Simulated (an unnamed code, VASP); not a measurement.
# SnGeH6: VASP beside the unnamed code

POSCAR

```
SnGeH6
1.0
    3.2453899339      0.0000000000      0.0000000000
    0.0000000000      3.2453899339      0.0000000000
    0.0000000000      0.0000000000      6.1370282756
Sn Ge H
1 1 6
Direct
    0.0000000000      0.0000000000      0.5000000000
    0.0000000000      0.0000000000      0.0000000000
    0.5000000000      0.5000000000      0.0000000000
    0.5000000000      0.5000000000      0.5000000000
    0.5000000000      0.0000000000      0.1896754803
    0.5000000000      0.0000000000      0.8103245197
    0.0000000000      0.5000000000      0.1896754803
    0.0000000000      0.5000000000      0.8103245197
```

INCAR.step1

```
SYSTEM = SnGeH6
PREC     = Accurate       ! precision mode
ENCUT    = 520            ! plane-wave cutoff, eV
ISMEAR   = -1             ! smearing method
SIGMA    = 0.03           ! smearing width, eV
LREAL    = .False.        ! projectors in reciprocal space
LASPH    = .True.         ! aspherical terms in the spheres
NELM     = 100            ! most SCF steps
NBANDS   = 27             ! bands
GGA      = PE             ! functional
ALGO     = Normal         ! electronic algorithm
EDIFF    = 1E-4           ! SCF threshold, eV
LWAVE    = .True.         ! write WAVECAR
LCHARG   = .False.        ! write CHGCAR
```

Contents of INCAR.step2:

```
SYSTEM = SnGeH6
PREC     = Accurate       ! precision mode
ENCUT    = 520            ! plane-wave cutoff, eV
EDIFF    = 1E-6           ! SCF threshold, eV
ISMEAR   = -1             ! smearing method
SIGMA    = 0.03           ! smearing width, eV
LREAL    = .False.        ! projectors in reciprocal space
LASPH    = .True.         ! aspherical terms in the spheres
NELM     = 100            ! most SCF steps
ALGO     = Normal         ! electronic algorithm
ISIF     = 2              ! what is computed and relaxed
LWAVE    = .False.        ! write WAVECAR
LCHARG   = .False.        ! write CHGCAR
METAGGA  = R2SCAN         ! meta-GGA
LMIXTAU  = .True.       
LUSE_VDW = .True.       
IVDW_NL  = 2            
BPARAM   = 11.95        
CPARAM   = 0.0093       
NBANDS   = 27             ! bands
ISTART   = 1
```

KPOINTS

```
regular mesh
0
Gamma
  8 8 6
  0 0 0
```

Input for the unnamed code:

```yaml
crystal:
  lattice:
    - [3.2453899339, 0.0, 0.0]
    - [0.0, 3.2453899339, 0.0]
    - [0.0, 0.0, 6.1370282756]
  atoms:
    - { symbol: Sn, position: [0.0, 0.0, 0.5] }
    - { symbol: Ge, position: [0.0, 0.0, 0.0] }
    - { symbol: H, position: [0.5, 0.5, 0.0] }
    - { symbol: H, position: [0.5, 0.5, 0.5] }
    - { symbol: H, position: [0.5, 0.0, 0.1896754803] }
    - { symbol: H, position: [0.5, 0.0, 0.8103245197] }
    - { symbol: H, position: [0.0, 0.5, 0.1896754803] }
    - { symbol: H, position: [0.0, 0.5, 0.8103245197] }
kpoints:
  mp_grid: { grid: [8, 8, 6] }
  band_path:
    path:
      - [0.0, 0.0, 0.0]
      - [0.0, 0.5, 0.0]
      - [0.5, 0.5, 0.0]
      - [0.0, 0.0, 0.5]
      - [0.0, 0.5, 0.5]
      - [0.5, 0.5, 0.5]
    npoints: 1
hamiltonian:
  xc: r2scan
  dispersion: rvv10
scf:
  occupations: { method: fermi_dirac, width: 0.03 }
  n_extra_bands: 6
output:
  forces: true
  stress: true
  eigenvalues: true
  write_density: true
  write_potential: true
  elf: true
  volumetric_format: npy
```

Alike in both runs: task single point; functional r2SCAN; dispersion rVV10; k mesh 8 × 8 × 6; occupations fermi-dirac, width 0.03 eV; no spin polarisation.

```csv
,VASP,unnamed code
version,VASP 6.6.1,unnamed code
potentials or method,"VASP PAW PBE potentials, release 64 (Sn_d, Ge_d, H)","plane waves, PAW"
plane-wave cutoff (eV),520,500
valence electrons in the cell,34,34
```

```csv
,VASP,unnamed code,unnamed code less VASP
pressure (GPa),-0.2,-0.1,+0.15
"traceless stress, the component that is largest in VASP (GPa)",0.43,0.42,-0.008
rms of the force components (eV/Å),0.006,0.004,-0.0017
```

VASP's potentials were made for PBE, not for r2SCAN. Atom by atom the forces differ by 0.002 eV/Å (rms over components).

Time and hardware:

|  | VASP | unnamed code |
| --- | --- | --- |
| wall time | not given | 6.4 s |
| run on | 1 core | 4 threads |
| processor | Intel Xeon Platinum 8488C (Sapphire Rapids) | Arm Neoverse V1 |
| launch command | `mpirun -np 1 vasp_std > vasp.out` | `dft run input.yaml --threads 4 --pin off --max-ram 4608MiB --backend cpu --events-out ev --progress --plain --runs-dir out` |

Each time is that of a single run on a host shared with other jobs, which can slow it. A run may also have computed things that aren't shown. The unnamed code was a development build.
